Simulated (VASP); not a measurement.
# MnSnF6 (R-3) in VASP: a series of runs

MnSnF6 is run at these levels: LDA+U; tasks: single point.

All numbers are computed with VASP 6.6.1; they aren't measurements. Logs are shortened: lines on timing, memory, paths and dates and some standing lists are left out, and cuts for length are marked.

**1. The cell of the first run**

Symmetry: R-3, No. 148, trigonal system. Conventional cell: a = 5.410 Å, b = 5.410 Å, c = 14.136 Å, α = 90.00°, β = 90.00°, γ = 120.00°. Within 3.2 Å of Mn (site symmetry -3) lie 6 F at 2.44 Å. Within 2.7 Å of Sn (site symmetry -3) lie 6 F at 2.05 Å. F (site symmetry 1) has 1 Sn at 2.05 Å and 1 Mn at 2.44 Å and 1 F at 2.62 Å within 2.7 Å.

**2. Single point, LDA+U, collinear spin, ferromagnetic start**

File INCAR:

```
SYSTEM = MnSnF6
ALGO = Normal ; EDIFF = 1E-7
ENCUT = 520 ; GGA = CA
ISIF = 2 ; ISMEAR = 0
ISPIN = 2 ; LASPH = .TRUE.
LCHARG = .FALSE. ; LDAU = .TRUE.
LDAUJ = 0 0 0 ; LDAUL = 2 -1 -1
LDAUPRINT = 1 ; LDAUTYPE = 2
LDAUU = 2 0 0 ; LMAXMIX = 4
LORBIT = 11 ; LREAL = .FALSE.
LWAVE = .FALSE. ; MAGMOM = 5 0 0 0 0 0 0 0
NBANDS = 48 ; NELM = 150
PREC = Accurate ; SIGMA = 0.05
```

File KPOINTS:

```
k-points
0
G
  4 4 4
  0 0 0
```

File POSCAR:

```
MnSnF6
1.0
    2.7049981200      1.5617313900      4.7119995300
   -2.7049981200      1.5617313900      4.7119995300
    0.0000000000     -3.1234627800      4.7119995300
Mn Sn F
1 1 6
Direct
    0.5000000000      0.5000000000      0.5000000000
    0.0000000000      0.0000000000      0.0000000000
    0.4210000000      0.8090000000      0.0190000000
    0.0190000000      0.4210000000      0.8090000000
    0.8090000000      0.0190000000      0.4210000000
    0.5790000000      0.1910000000      0.9810000000
    0.9810000000      0.5790000000      0.1910000000
    0.1910000000      0.9810000000      0.5790000000
```

Potentials or basis: VASP PAW LDA potentials, release 64 (Mn_pv, Sn_d, F).

Started as:

```console
> cat potpaw_LDA.64/Mn_pv/POTCAR potpaw_LDA.64/Sn_d/POTCAR potpaw_LDA.64/F/POTCAR > POTCAR
> mpirun -np 1 vasp_std > vasp.out
```

OUTCAR:

```text
SYSTEM = MnSnF6
   EDIFF = 1E-7
   ENCUT = 520
   GGA = CA
   ISIF = 2
   ISMEAR = 0
   ISPIN = 2
   LASPH = .TRUE.
   LORBIT = 11
   LREAL = .FALSE.
   NELM = 150
   PREC = Accurate

 ion  position               nearest neighbor table
   1  0.500  0.500  0.500-   3 2.44   6 2.44   4 2.44   7 2.44   5 2.44   8 2.44
   2  0.000  0.000  0.000-   5 2.05   8 2.05   7 2.05   4 2.05   3 2.05   6 2.05
   3  0.421  0.809  0.019-   2 2.05   1 2.44
   4  0.019  0.421  0.809-   2 2.05   1 2.44
   5  0.809  0.019  0.421-   2 2.05   1 2.44
   6  0.579  0.191  0.981-   2 2.05   1 2.44
   7  0.981  0.579  0.191-   2 2.05   1 2.44
   8  0.191  0.981  0.579-   2 2.05   1 2.44

  LATTYP: Found a trigonal (rhomboedric) cell.
 ALAT       =     5.6532255690
 COS(alpha) =     0.5420993060

  Lattice vectors:

 A1 = (   2.7049981200,   1.5617313900,   4.7119995300)
 A2 = (  -2.7049981200,   1.5617313900,   4.7119995300)
 A3 = (   0.0000000000,  -3.1234627800,   4.7119995300)

Analysis of symmetry for initial positions (statically):
=====================================================================
 Subroutine PRICEL returns:
 Original cell was already a primitive cell.

 Routine SETGRP: Setting up the symmetry group for a
 trigonal (rhombohedral) supercell.

 Subroutine GETGRP returns: Found  6 space group operations
 (whereof  6 operations were pure point group operations)
 out of a pool of 12 trial point group operations.

The static configuration has the point symmetry S_6 .

Analysis of symmetry for dynamics (positions and initial velocities):
=====================================================================
 Subroutine PRICEL returns:
 Original cell was already a primitive cell.

 Routine SETGRP: Setting up the symmetry group for a
 trigonal (rhombohedral) supercell.

 Subroutine GETGRP returns: Found  6 space group operations
 (whereof  6 operations were pure point group operations)
 out of a pool of 12 trial point group operations.

The dynamic configuration has the point symmetry S_6 .

Analysis of structural, dynamic, and magnetic symmetry:
=====================================================================
 Subroutine PRICEL returns:
 Original cell was already a primitive cell.

 Routine SETGRP: Setting up the symmetry group for a
 trigonal (rhombohedral) supercell.

 Subroutine GETGRP returns: Found  6 space group operations
 (whereof  6 operations were pure point group operations)
 out of a pool of 12 trial point group operations.

The overall configuration has the point symmetry S_6 .

 Subroutine INISYM returns: Found  6 space group operations
 (whereof  6 operations are pure point group operations),
 and found     1 'primitive' translations

----------------------------------------------------------------------------------------

                                     Primitive cell

  volume of cell :     119.4345

  direct lattice vectors                    reciprocal lattice vectors
     2.704998120  1.561731390  4.711999530     0.184843012  0.106719163  0.070741377
    -2.704998120  1.561731390  4.711999530    -0.184843012  0.106719163  0.070741377
     0.000000000 -3.123462780  4.711999530     0.000000000 -0.213438326  0.070741377

  length of vectors
     5.653225569  5.653225569  5.653225567     0.224856090  0.224856090  0.224856090

  position of ions in fractional coordinates (direct lattice)
     0.500000000  0.500000000  0.500000000
     0.000000000  0.000000000  0.000000000
     0.421000000  0.809000000  0.019000000
     0.019000000  0.421000000  0.809000000
     0.809000000  0.019000000  0.421000000
     0.579000000  0.191000000  0.981000000
     0.981000000  0.579000000  0.191000000
[... 102 lines left out ...]
   GGA     = CA    functional components
   LHFCALC =     F    Hartree Fock is set to
   AEXX    =    0.0000 exact exchange contribution
   IVDW    =     0    specifies the selected vdW correction
   LEPSILON=     F    determine dielectric tensor
   LRPA    =     F    only Hartree local field effects (RPA)
 spin polarized calculation
 Gauss-broadening in eV      SIGMA  =   0.05
  energy-cutoff  :      520.00
  volume of cell :      119.43
 maximum number of plane-waves:      3239
   NGX = 21   NGY = 21   NGZ = 21

atom =   1  type =  1  l = 2

 onsite density matrix

spin component  1

  0.9493  0.0073 -0.0000 -0.0003  0.0000
  0.0073  0.9505  0.0000  0.0000 -0.0003
 -0.0000  0.0000  0.9417  0.0000 -0.0000
 -0.0003  0.0000  0.0000  0.9505 -0.0073
  0.0000 -0.0003 -0.0000 -0.0073  0.9493

spin component  2

  0.0196  0.0144  0.0000 -0.0019 -0.0000
  0.0144  0.0240  0.0000 -0.0000 -0.0019
  0.0000  0.0000  0.0074  0.0000 -0.0000
 -0.0019 -0.0000  0.0000  0.0240 -0.0144
 -0.0000 -0.0019 -0.0000 -0.0144  0.0196

 occupancies and eigenvectors

  o =  0.0071  v =  0.0000  0.0000  0.0000  0.0000  0.0000  0.7517 -0.6518 -0.0000 -0.0000 -0.1002      0.0000  0.0000  0.0000  0.0000  0.0000  0.0000  0.0000  0.0000  0.0000  0.0000
  o =  0.0071  v =  0.0000  0.0000  0.0000  0.0000  0.0000 -0.1002  0.0000 -0.0000 -0.6518 -0.7517      0.0000  0.0000  0.0000  0.0000  0.0000  0.0000  0.0000  0.0000  0.0000  0.0000
  o =  0.0074  v =  0.0000  0.0000  0.0000  0.0000  0.0000  0.0000  0.0000 -1.0000  0.0000  0.0000      0.0000  0.0000  0.0000  0.0000  0.0000  0.0000  0.0000  0.0000  0.0000  0.0000
  o =  0.0366  v =  0.0000  0.0000  0.0000  0.0000  0.0000 -0.6461 -0.7584 -0.0000 -0.0000  0.0862      0.0000  0.0000  0.0000  0.0000  0.0000  0.0000  0.0000  0.0000  0.0000  0.0000
  o =  0.0366  v =  0.0000  0.0000  0.0000  0.0000  0.0000  0.0862  0.0000 -0.0000 -0.7584  0.6461      0.0000  0.0000  0.0000  0.0000  0.0000  0.0000  0.0000  0.0000  0.0000  0.0000
  o =  0.9417  v = -0.0000  0.0000  1.0000  0.0000  0.0000  0.0000  0.0000  0.0000  0.0000  0.0000      0.0000  0.0000  0.0000  0.0000  0.0000  0.0000  0.0000  0.0000  0.0000  0.0000
  o =  0.9425  v = -0.7340  0.6784 -0.0000 -0.0000  0.0305  0.0000  0.0000  0.0000  0.0000  0.0000      0.0000  0.0000  0.0000  0.0000  0.0000  0.0000  0.0000  0.0000  0.0000  0.0000
  o =  0.9425  v = -0.0305 -0.0000  0.0000 -0.6784 -0.7340  0.0000  0.0000  0.0000  0.0000  0.0000      0.0000  0.0000  0.0000  0.0000  0.0000  0.0000  0.0000  0.0000  0.0000  0.0000
  o =  0.9572  v = -0.6779 -0.7347 -0.0000  0.0000  0.0282  0.0000  0.0000  0.0000  0.0000  0.0000      0.0000  0.0000  0.0000  0.0000  0.0000  0.0000  0.0000  0.0000  0.0000  0.0000
  o =  0.9572  v =  0.0282 -0.0000 -0.0000 -0.7347  0.6779  0.0000  0.0000  0.0000  0.0000  0.0000      0.0000  0.0000  0.0000  0.0000  0.0000  0.0000  0.0000  0.0000  0.0000  0.0000

 number of electron      68.9999987 magnetization       4.9999956

 Free energy of the ion-electron system (eV)
  ---------------------------------------------------
  ext. energy  EPLUGINS =         0.00000000
  ---------------------------------------------------
  free energy    TOTEN  =       -44.27749493 eV

  energy without entropy =      -44.27749493  energy(sigma->0) =      -44.27749493

 E-fermi :  -0.9175     XC(G=0):  -9.8533

 val. band max:       -1.2449263670   @ k =   0.5000   0.5000   0.0000
 cond. band min:       1.5766977813   @ k =   0.0000   0.0000   0.0000
 fundamental gap:      2.8216241482
 Fermi energy:        -0.9175019356

 spin component 1

 k-point     1 :       0.0000    0.0000    0.0000
  band No.  band energies     occupation
      1     -49.3665      1.00000
      2     -49.2919      1.00000
      3     -49.2919      1.00000
      4     -22.0099      1.00000
      5     -22.0099      1.00000
      6     -21.7029      1.00000
[... 675 lines left out ...]
     45       9.6504      0.00000
     46      12.5496      0.00000
 Fermi energy:        -0.9175019356

 spin component 2

 k-point     1 :       0.0000    0.0000    0.0000
  band No.  band energies     occupation
      1     -44.7040      1.00000
      2     -44.6232      1.00000
      3     -44.6232      1.00000
      4     -21.9936      1.00000
      5     -21.9936      1.00000
      6     -21.6761      1.00000
[... 675 lines left out ...]
     45      10.3857      0.00000
     46      12.9740      0.00000
 [bands above 46 left out]

------------------------ aborting loop because EDIFF is reached ----------------------------------------

  FORCE on cell =-STRESS in cart. coord.  units (eV):
  Direction    XX          YY          ZZ          XY          YZ          ZX
  --------------------------------------------------------------------------------------
  -------------------------------------------------------------------------------------
  Total      -12.5116314    -12.5116314     -8.3002006     -0.0000000      0.0000000      0.0000000
  in kB     -167.8397130   -167.8397124   -111.3446548     -0.0000003      0.0000000      0.0000000
  external PRESSURE =    -149.0080267 kB  Pullay stress =       0.0000000 kB

 VOLUME and BASIS-vectors are now :
 -----------------------------------------------------------------------------
  energy-cutoff  :      520.00
  volume of cell :      119.43
      direct lattice vectors                 reciprocal lattice vectors
     2.704998120  1.561731390  4.711999530     0.184843012  0.106719163  0.070741377
    -2.704998120  1.561731390  4.711999530    -0.184843012  0.106719163  0.070741377
     0.000000000 -3.123462780  4.711999530     0.000000000 -0.213438326  0.070741377

 POSITION                                       TOTAL-FORCE (eV/Angst)
 -----------------------------------------------------------------------------------
      0.00000      0.00000      7.06800         0.000000     -0.000000      0.000000
      0.00000      0.00000      0.00000         0.000000     -0.000000      0.000000
     -1.04954      1.86158      5.88529        -0.483830     -1.242313     -0.339949
     -1.08741     -1.83972      5.88529         1.317789      0.202147     -0.339949
      2.13695     -0.02186      5.88529        -0.833959      1.040165     -0.339949
      1.04954     -1.86158      8.25071         0.483830      1.242313      0.339949
      1.08741      1.83972      8.25071        -1.317789     -0.202147      0.339949
     -2.13695      0.02186      8.25071         0.833959     -1.040165      0.339949
 -----------------------------------------------------------------------------------
    total drift:                                0.000000     -0.000000      0.000000

  FREE ENERGIE OF THE ION-ELECTRON SYSTEM (eV)
  ---------------------------------------------------
  free  energy   TOTEN  =       -44.2774949281 eV

  energy  without entropy=      -44.2774949281  energy(sigma->0) =      -44.27749493

 total charge

# of ion       s       p       d       tot
------------------------------------------
    1        0.109   6.052   4.823  10.985
    2        0.853   0.933  10.315  12.102
    3        1.733   4.285   0.000   6.018
    4        1.733   4.285   0.000   6.018
    5        1.733   4.285   0.000   6.018
    6        1.733   4.285   0.000   6.018
    7        1.733   4.285   0.000   6.018
    8        1.733   4.285   0.000   6.018
--------------------------------------------------
tot         11.362  32.696  15.139  59.196

 magnetization (x)

# of ion       s       p       d       tot
------------------------------------------
    1        0.018   0.008   4.637   4.664
    2        0.002   0.002   0.001   0.004
    3        0.001   0.010   0.000   0.011
    4        0.001   0.010   0.000   0.011
    5        0.001   0.010   0.000   0.011
    6        0.001   0.010   0.000   0.011
    7        0.001   0.010   0.000   0.011
    8        0.001   0.010   0.000   0.011
--------------------------------------------------
tot          0.026   0.072   4.638   4.736
```

Wall time 2.2 min (1 thread of Intel Xeon 6975P-C (Granite Rapids), shared host); peak memory 0.3 GiB.

What came out:

```yaml
Free_energy: -44.2775 eV
Pressure: -14.9 GPa
Largest_force: 1.376 eV/Å
Band_gap_on_the_k_mesh: 2.82 eV, indirect (least direct gap 2.88 eV)
Net_moment: 5.00 μB per cell
Site_moments: Mn +4.66; Sn +0.00; F +0.01 μB
Valence_electrons_inside_the_program's_atomic_spheres: Mn 10.98; Sn 12.10; F 6.02
```

Forces in eV/Å, atoms in the order of the input:
```
Mn   0.000  0.000  0.000
Sn   0.000  0.000  0.000
F   -0.484 -1.242 -0.340
F    1.318  0.202 -0.340
F   -0.834  1.040 -0.340
F    0.484  1.242  0.340
F   -1.318 -0.202  0.340
F    0.834 -1.040  0.340
```

Stress tensor (GPa, compression positive):
```
-16.78   0.00   0.00
  0.00 -16.78   0.00
  0.00   0.00 -11.13
```

Eigenvalues of the final occupation matrices:
| site | spin | trace | eigenvalues |
| --- | --- | --- | --- |
| site 1 d | 1 | 4.74 | 0.94 0.94 0.94 0.96 0.96 |
| site 1 d | 2 | 0.09 | 0.01 0.01 0.01 0.04 0.04 |

Caveat: spin-orbit coupling is left out, which moves the levels of the heavy elements; a cell with one magnetic atom can't hold antiferromagnetic order, which such compounds often take; forces of over 1 eV/Å act on the atoms, so gaps and moduli don't describe the material at rest.

**3. Single point, LDA+U, collinear spin, ferromagnetic start**

File INCAR:

```
SYSTEM = MnSnF6
  PREC = Accurate
  ENCUT = 520
  EDIFF = 1E-6
  ISMEAR = 0
  SIGMA = 0.05
  LREAL = .False.
  LASPH = .True.
  NELM = 150
  ALGO = Normal
  ISIF = 2
  LWAVE = .False.
  LCHARG = .False.
  ISPIN = 2
  MAGMOM = 4.97 0 0.01 0.01 0.01 0.01 0.01 0.01
  LORBIT = 11
  LMAXMIX = 4
  LDAU = .True.
  LDAUTYPE = 2
  LDAUL = 2 -1 -1
  LDAUU = 2 0 0
  LDAUJ = 0 0 0
  LDAUPRINT = 1
  NBANDS = 48
```

File KPOINTS:

```
regular mesh
0
Gamma
  4 4 4
  0 0 0
```

POSCAR is that of step 2.

Potentials or basis: VASP PAW LDA potentials, release 64 (Mn_pv, Sn_d, F).

Started as:

```console
> cat potpaw_LDA.64/Mn_pv/POTCAR potpaw_LDA.64/Sn_d/POTCAR potpaw_LDA.64/F/POTCAR > POTCAR
> mpirun -np 1 vasp_std > vasp.out
```

Wall time 2 min (1 thread of Intel Xeon 6975P-C (Granite Rapids), shared host); peak memory 0.3 GiB.

Results (log left out):

```
Free energy                                           : -44.2775 eV
Pressure                                              : -14.9 GPa
Largest force                                         : 1.375 eV/Å
Band gap on the k mesh                                : 2.82 eV, indirect (least direct gap 2.88 eV)
Net moment                                            : 5.00 μB per cell
Site moments                                          : Mn +4.66; Sn +0.00; F +0.01 μB
Valence electrons inside the program's atomic spheres : Mn 10.98; Sn 12.10; F 6.02
```

Forces in eV/Å, atoms in the order of the input:
```
Mn   0.000  0.000  0.000
Sn   0.000  0.000  0.000
F   -0.483 -1.242 -0.339
F    1.317  0.202 -0.339
F   -0.834  1.040 -0.339
F    0.483  1.242  0.339
F   -1.317 -0.202  0.339
F    0.834 -1.040  0.339
```

Stress tensor (GPa, compression positive):
```
-16.79   0.00   0.00
  0.00 -16.79   0.00
  0.00   0.00 -11.14
```

Levels at points of the mesh, in eV from the valence-band top:
Spin up:
| k point | band 35 | band 36 | band 37 | band 38 | band 39 | band 40 |
| --- | --- | --- | --- | --- | --- | --- |
| (0.00, 0.00, 0.00) | -0.41 | -0.06 | -0.06 | 2.82 | 6.62 | 8.32 |
| (0.50, 0.00, 0.00) | -0.41 | -0.22 | -0.12 | 4.66 | 5.40 | 9.08 |
| (0.50, 0.50, 0.00) | -0.36 | -0.12 | 0.00 | 4.85 | 6.06 | 7.82 |
| (0.50, 0.50, 0.50) | -0.47 | -0.12 | -0.12 | 4.58 | 5.10 | 8.61 |
Spin down:
```
           k point  band 28  band 29  band 30  band 31  band 32  band 33  band 34  band 35  band 36  band 37
(0.00, 0.00, 0.00)    -0.66    -0.66    -0.54    -0.54    -0.39     3.21     4.51     4.59     4.59     4.94
(0.50, 0.00, 0.00)    -0.96    -0.79    -0.78    -0.49    -0.39     4.47     4.49     4.56     4.71     4.85
(0.50, 0.50, 0.00)    -0.98    -0.95    -0.67    -0.61    -0.42     4.37     4.46     4.50     4.59     4.95
(0.50, 0.50, 0.50)    -0.94    -0.85    -0.85    -0.44    -0.44     4.47     4.56     4.56     4.64     4.91
```

Eigenvalues of the final occupation matrices:
| site | spin | trace | eigenvalues |
| --- | --- | --- | --- |
| site 1 d | 1 | 4.74 | 0.94 0.94 0.94 0.96 0.96 |
| site 1 d | 2 | 0.09 | 0.01 0.01 0.01 0.04 0.04 |

Caveat: spin-orbit coupling is left out, which moves the levels of the heavy elements; a cell with one magnetic atom can't hold antiferromagnetic order, which such compounds often take; forces of over 1 eV/Å act on the atoms, so gaps and moduli don't describe the material at rest. A k mesh can miss the band edges.

[end of part 1 of 2]
